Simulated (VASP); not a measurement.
# Be3Se2O (Cmc2_1) in VASP: single point with PBE

Aim: the single point of Be3Se2O with PBE.

Program: VASP 6.6.1. These are calculated values, not measurements. Logs are shortened: lines on timing, memory, paths and dates and some standing lists are left out, and cuts for length are marked.

### 1 The cell of the first run

It takes space group Cmc2_1 (No. 36, orthorhombic). The conventional cell has a = 10.157 Å, b = 5.745 Å, c = 5.433 Å, α = 90.00°, β = 90.00°, γ = 90.00°. Within 2.3 Å of Be (site symmetry 1) lie 1 O at 1.67 Å and 3 Se at 2.23 to 2.27 Å. Within 2.3 Å of Be (site symmetry m) lie 2 O at 1.74 to 1.80 Å and 2 Se at 2.26 Å. Se (site symmetry 1) has 4 Be at 2.23 to 2.27 Å within 3.0 Å. O (site symmetry m) has 4 Be at 1.67 to 1.80 Å within 2.2 Å.

### 2 Single point, PBE

The input, INCAR:

```
PREC = Accurate ; ENCUT = 600
EDIFF = 1E-6 ; ISMEAR = 0
SIGMA = 0.15 ; LREAL = F
LASPH = T ; NELM = 120
ALGO = Normal ; ISIF = 2
LWAVE = F ; LCHARG = F
GGA = PE ; NBANDS = 36
GGA_COMPAT = F
```

The input, KPOINTS:

```
regular mesh
0
Gamma
  2 2 3
```

The input, POSCAR:

```
Be3Se2O
1.0
    5.0784514969     -2.8725097418      0.0000000000
    5.0784514969      2.8725097418      0.0000000000
    0.0000000000      0.0000000000      5.4334911274
Be Se O
6 4 2
Direct
    0.8386159009      0.4292519473      0.9139391818
    0.5707480527      0.1613840991      0.9139391818
    0.1090554099      0.8909445901      0.8281222671
    0.4292519473      0.8386159009      0.4139391818
    0.1613840991      0.5707480527      0.4139391818
    0.8909445901      0.1090554099      0.3281222671
    0.8346026880      0.4840959937      0.5069255824
    0.4840959937      0.8346026880      0.0069255824
    0.1653973120      0.5159040063      0.0069255824
    0.5159040063      0.1653973120      0.5069255824
    0.8537903551      0.1462096449      0.9993482045
    0.1462096449      0.8537903551      0.4993482045
```

Potentials or basis: VASP PAW PBE potentials, release 64 (Be, Se, O).

Run with:

```sh
> cat potpaw_PBE.64/Be/POTCAR potpaw_PBE.64/Se/POTCAR potpaw_PBE.64/O/POTCAR > POTCAR
> mpirun -np 1 vasp_std > vasp.out
```

OUTCAR:

```text
PREC = Accurate
   ENCUT = 600
   EDIFF = 1E-6
   ISMEAR = 0
   LREAL = F
   LASPH = T
   NELM = 120
   ISIF = 2
   GGA = PE

 ion  position               nearest neighbor table
   1  0.839  0.429  0.914-  11 1.67   7 2.23   8 2.26   9 2.27
   2  0.571  0.161  0.914-  11 1.67  10 2.23   9 2.26   8 2.27
   3  0.109  0.891  0.828-  11 1.74  12 1.80   8 2.26   9 2.26
   4  0.429  0.839  0.414-  12 1.67   8 2.23   7 2.26  10 2.27
   5  0.161  0.571  0.414-  12 1.67   9 2.23  10 2.26   7 2.27
   6  0.891  0.109  0.328-  12 1.74  11 1.80   7 2.26  10 2.26
   7  0.835  0.484  0.507-   1 2.23   4 2.26   6 2.26   5 2.27
   8  0.484  0.835  0.007-   4 2.23   1 2.26   3 2.26   2 2.27
   9  0.165  0.516  0.007-   5 2.23   2 2.26   3 2.26   1 2.27
  10  0.516  0.165  0.507-   2 2.23   5 2.26   6 2.26   4 2.27
  11  0.854  0.146  0.999-   1 1.67   2 1.67   3 1.74   6 1.80
  12  0.146  0.854  0.499-   4 1.67   5 1.67   6 1.74   3 1.80

  LATTYP: Found a base centered orthorhombic cell.
 ALAT       =     5.7450194836
 B/A-ratio  =     1.7679492685
 C/A-ratio  =     0.9457741863

  Lattice vectors:

 A1 = (  -5.0784514969,  -2.8725097418,   0.0000000000)
 A2 = (   5.0784514969,  -2.8725097418,   0.0000000000)
 A3 = (   0.0000000000,   0.0000000000,   5.4334911274)

Analysis of symmetry for initial positions (statically):
=====================================================================
 Subroutine PRICEL returns:
 Original cell was already a primitive cell.

 Routine SETGRP: Setting up the symmetry group for a
 base centered orthorhombic supercell.

 Subroutine GETGRP returns: Found  4 space group operations
 (whereof  2 operations were pure point group operations)
 out of a pool of  8 trial point group operations.

The static configuration has the point symmetry C_1h.
 The point group associated with its full space group is C_2v.

Analysis of symmetry for dynamics (positions and initial velocities):
=====================================================================
 Subroutine PRICEL returns:
 Original cell was already a primitive cell.

 Routine SETGRP: Setting up the symmetry group for a
 base centered orthorhombic supercell.

 Subroutine GETGRP returns: Found  4 space group operations
 (whereof  2 operations were pure point group operations)
 out of a pool of  8 trial point group operations.

The dynamic configuration has the point symmetry C_1h.
 The point group associated with its full space group is C_2v.

 Subroutine INISYM returns: Found  4 space group operations
 (whereof  2 operations are pure point group operations),
 and found     1 'primitive' translations

----------------------------------------------------------------------------------------

                                     Primitive cell

  volume of cell :     158.5265

  direct lattice vectors                    reciprocal lattice vectors
     5.078451497 -2.872509742  0.000000000     0.098455208 -0.174063814  0.000000000
     5.078451497  2.872509742  0.000000000     0.098455208  0.174063814  0.000000000
     0.000000000  0.000000000  5.433491127     0.000000000  0.000000000  0.184043735

  length of vectors
     5.834550696  5.834550696  5.433491127     0.199979097  0.199979097  0.184043735

  position of ions in fractional coordinates (direct lattice)
     0.838615901  0.429251947  0.913939182
     0.570748053  0.161384099  0.913939182
     0.109055410  0.890944590  0.828122267
     0.429251947  0.838615901  0.413939182
     0.161384099  0.570748053  0.413939182
     0.890944590  0.109055410  0.328122267
     0.834602688  0.484095994  0.506925582
     0.484095994  0.834602688  0.006925582
     0.165397312  0.515904006  0.006925582
     0.515904006  0.165397312  0.506925582
     0.853790355  0.146209645  0.999348205
     0.146209645  0.853790355  0.499348205

  ion indices of the primitive-cell ions
   primitive index   ion index
                 1           1
                 2           2
                 3           3
                 4           4
                 5           5
                 6           6
                 7           7
                 8           8
                 9           9
                10          10
                11          11
                12          12

----------------------------------------------------------------------------------------

 KPOINTS: regular mesh

Automatic generation of k-mesh.
 Grid dimensions read from file:
 generate k-points for:    2    2    3

 Generating k-lattice:

  Cartesian coordinates                     Fractional coordinates (reciprocal lattice)
     0.049227604 -0.087031907  0.000000000     0.500000000 -0.000000000  0.000000000
     0.049227604  0.087031907  0.000000000    -0.000000000  0.500000000  0.000000000
     0.000000000  0.000000000  0.061347912     0.000000000  0.000000000  0.333333333

  Length of vectors
     0.099989548  0.099989548  0.061347912

  Shift w.r.t. Gamma in fractional coordinates (k-lattice)
     0.000000000  0.000000000  0.000000000

 Subroutine IBZKPT returns following result:
 ===========================================

 Found      6 irreducible k-points:

 Following reciprocal coordinates:
            Coordinates               Weight
  0.000000  0.000000  0.000000      1.000000
  0.500000 -0.000000  0.000000      2.000000
  0.500000  0.500000  0.000000      1.000000
  0.000000  0.000000  0.333333      2.000000
  0.500000 -0.000000  0.333333      4.000000
  0.500000  0.500000  0.333333      2.000000
   k-points           NKPTS =      6   k-points in BZ     NKDIM =      6   number of bands    NBANDS=     36
   number of dos      NEDOS =    301   number of ions     NIONS =     12
   total plane-waves  NPLWV = 110592
   dimension x,y,z NGX =    48 NGY =   48 NGZ =   48
   dimension x,y,z NGXF=    96 NGYF=   96 NGZF=   96
   ions per type =               6   4   2
   NGX,Y,Z   is equivalent  to a cutoff of  13.68, 13.68, 14.69 a.u.
   NGXF,Y,Z  is equivalent  to a cutoff of  27.35, 27.35, 29.37 a.u.
 SYSTEM =  unknown system
   PREC   = accura    normal or accurate (medium, high low for compatibility)
   ISTART =      0    job   : 0-new  1-cont  2-samecut
   ICHARG =      2    charge: 1-file 2-atom 10-const
   ISPIN  =      1    spin polarized calculation?
   LNONCOLLINEAR =      F non collinear calculations
   LSORBIT =      F    spin-orbit coupling
   LASPH  =      T    aspherical Exc in radial PAW
   ENCUT  =  600.0 eV  44.10 Ry    6.64 a.u.  11.65 11.65 10.85*2*pi/ulx,y,z
   NELM   =    120;   NELMIN=  2; NELMDL= -5     # of ELM steps
   EDIFF  = 0.1E-05   stopping-criterion for ELM
   LREAL  =      F    real-space projection
   EDIFFG = 0.1E-04   stopping-criterion for IOM
   NSW    =      0    number of steps for IOM
   IBRION =     -1    ionic relax: 0-MD 1-quasi-New 2-CG
   NFREE  =      0    steps in history (QN), initial steepest desc. (CG)
   ISIF   =      2    stress and relaxation
   ISYM   =      2    0-nonsym 1-usesym 2-fastsym
   POTIM  = 0.5000    time-step for ionic-motion
   TEBEG  =    0.0;   TEEND  =   0.0 temperature during run
   PSTRESS=    0.0 pullay stress
   NELECT =      48.0000    total number of electrons
   NUPDOWN=      -1.0000    fix difference up-down
   EMIN   =  10.00;   EMAX   =-10.00  energy-range for DOS
   EFERMI =   0.00;   METHOD = LEGACY
   ISMEAR =     0;   SIGMA  =   0.15  broadening in eV -4-tet -1-fermi 0-gaus
   EFERMI_NEDOS =   21; number of points for ismear=-14 and -15
   IALGO  =     38    algorithm
   IMIX   =      4    mixing-type and parameters
     AMIX     =   0.40;   BMIX     =  1.00
     AMIX_MAG =   1.60;   BMIX_MAG =  1.00
  volume/ion in A,a.u.               =      13.21        89.15
  Fermi-wavevector in a.u.,A,eV,Ry     =   1.099313  2.077400 16.442489  1.208489
  Thomas-Fermi vector in A             =   2.235705
   LORBIT       =      0    0 simple, 1 ext, 2 COOP (PROOUT), +10 PAW based schemes
   GGA     = PE    functional components
   LHFCALC =     F    Hartree Fock is set to
   AEXX    =    0.0000 exact exchange contribution
   IVDW    =     0    specifies the selected vdW correction
   LEPSILON=     F    determine dielectric tensor
   LRPA    =     F    only Hartree local field effects (RPA)
 non-spin polarized calculation
 Gauss-broadening in eV      SIGMA  =   0.15
  energy-cutoff  :      600.00
  volume of cell :      158.53
 maximum number of plane-waves:      5312
 NGX is ok and might be reduce to    48

 number of electron      47.9999990 magnetization

 Free energy of the ion-electron system (eV)
  ---------------------------------------------------
  ext. energy  EPLUGINS =         0.00000000
  ---------------------------------------------------
  free energy    TOTEN  =       -61.40195238 eV

  energy without entropy =      -61.40195238  energy(sigma->0) =      -61.40195238

 E-fermi :   4.7965     XC(G=0):  -9.9847

 val. band max:        4.0916678001   @ k =   0.5000   0.5000   0.0000
 cond. band min:       7.4147151974   @ k =   0.5000   0.5000   0.0000
 fundamental gap:      3.3230473973
 Fermi energy:         4.7964870422

 k-point     1 :       0.0000    0.0000    0.0000
  band No.  band energies     occupation
      1     -15.3298      2.00000
      2     -15.1457      2.00000
      3      -9.3952      2.00000
      4      -7.9142      2.00000
      5      -7.4595      2.00000
      6      -7.4187      2.00000
[... 28 lines left out ...]
     35      12.2196      0.00000
     36      12.5626      0.00000

 k-point     2 :       0.5000   -0.0000    0.0000
  band No.  band energies     occupation
      1     -15.3107      2.00000
      2     -15.1527      2.00000
      3      -8.9743      2.00000
      4      -8.5667      2.00000
      5      -7.6531      2.00000
      6      -7.3661      2.00000
[... 148 lines left out ...]
 k-point     6 :       0.5000    0.5000    0.3333
  band No.  band energies     occupation
      1     -15.2748      2.00000
      2     -15.1877      2.00000
      3      -8.7607      2.00000
      4      -8.1041      2.00000
      5      -8.0322      2.00000
      6      -7.9114      2.00000
[... 28 lines left out ...]
     35      11.0579      0.00000
     36      11.3592      0.00000

------------------------ aborting loop because EDIFF is reached ----------------------------------------

  FORCE on cell =-STRESS in cart. coord.  units (eV):
  Direction    XX          YY          ZZ          XY          YZ          ZX
  --------------------------------------------------------------------------------------
  -------------------------------------------------------------------------------------
  Total        0.0810448      0.0872163      0.2502686      0.0000000      0.0000000      0.0000000
  in kB        0.8190941      0.8814680      2.5293864      0.0000000      0.0000000      0.0000000
  external PRESSURE =       1.4099828 kB  Pullay stress =       0.0000000 kB

 VOLUME and BASIS-vectors are now :
 -----------------------------------------------------------------------------
  energy-cutoff  :      600.00
  volume of cell :      158.53
      direct lattice vectors                 reciprocal lattice vectors
     5.078451497 -2.872509742  0.000000000     0.098455208 -0.174063814  0.000000000
     5.078451497  2.872509742  0.000000000     0.098455208  0.174063814  0.000000000
     0.000000000  0.000000000  5.433491127     0.000000000  0.000000000  0.184043735

 POSITION                                       TOTAL-FORCE (eV/Angst)
 -----------------------------------------------------------------------------------
      6.43881     -1.17590      4.96588        -0.003142      0.004548      0.003565
      3.71810     -1.17590      4.96588         0.003142      0.004548      0.003565
      5.07845      2.24598      4.49959         0.000000     -0.016850     -0.006879
      6.43881      1.17590      2.24913        -0.003142     -0.004548      0.003565
      3.71810      1.17590      2.24913         0.003142     -0.004548      0.003565
      5.07845     -2.24598      1.78285         0.000000      0.016850     -0.006879
      6.69695     -1.00683      2.75438        -0.002917     -0.000647     -0.005223
      6.69695      1.00683      0.03763        -0.002917      0.000647     -0.005223
      3.45996      1.00683      0.03763         0.002917      0.000647     -0.005223
      3.45996     -1.00683      2.75438         0.002917     -0.000647     -0.005223
      5.07845     -2.03253      5.42995         0.000000      0.011326      0.010195
      5.07845      2.03253      2.71320         0.000000     -0.011326      0.010195
 -----------------------------------------------------------------------------------
    total drift:                                0.000000      0.000000      0.000068

  FREE ENERGIE OF THE ION-ELECTRON SYSTEM (eV)
  ---------------------------------------------------
  free  energy   TOTEN  =       -61.4019523801 eV

  energy  without entropy=      -61.4019523801  energy(sigma->0) =      -61.40195238
```

It took 57 s on 1 thread of Intel Xeon 8481C, shared host; peak memory 0.33 GiB.

What came out:

```yaml
Free_energy: -61.4020 eV
Pressure: 0.1 GPa
Largest_force: 0.018 eV/Å
Band_gap_on_the_k_mesh: 3.32 eV
```

Forces on the atoms (eV/Å):
```
Be  -0.003  0.005  0.004
Be   0.003  0.005  0.004
Be   0.000 -0.017 -0.007
Be  -0.003 -0.005  0.004
Be   0.003 -0.005  0.004
Be   0.000  0.017 -0.007
Se  -0.003 -0.001 -0.005
Se  -0.003  0.001 -0.005
Se   0.003  0.001 -0.005
Se   0.003 -0.001 -0.005
O    0.000  0.011  0.010
O    0.000 -0.011  0.010
```

Stress tensor (GPa, compression positive):
```
0.08 0.00 0.00
0.00 0.09 0.00
0.00 0.00 0.25
```

Levels at points of the mesh, in eV from the valence-band top:
```tsv
k point	band 22	band 23	band 24	band 25	band 26	band 27
(0.00, 0.00, 0.00)	-0.68	-0.29	-0.26	3.71	3.89	3.90
(0.50, 0.00, 0.00)	-0.78	-0.74	-0.44	3.95	4.48	5.45
(0.50, 0.50, 0.00)	-1.42	-0.01	0.00	3.32	4.59	4.89
```

Caveat: the k points lie up to 0.63 Å⁻¹ apart.
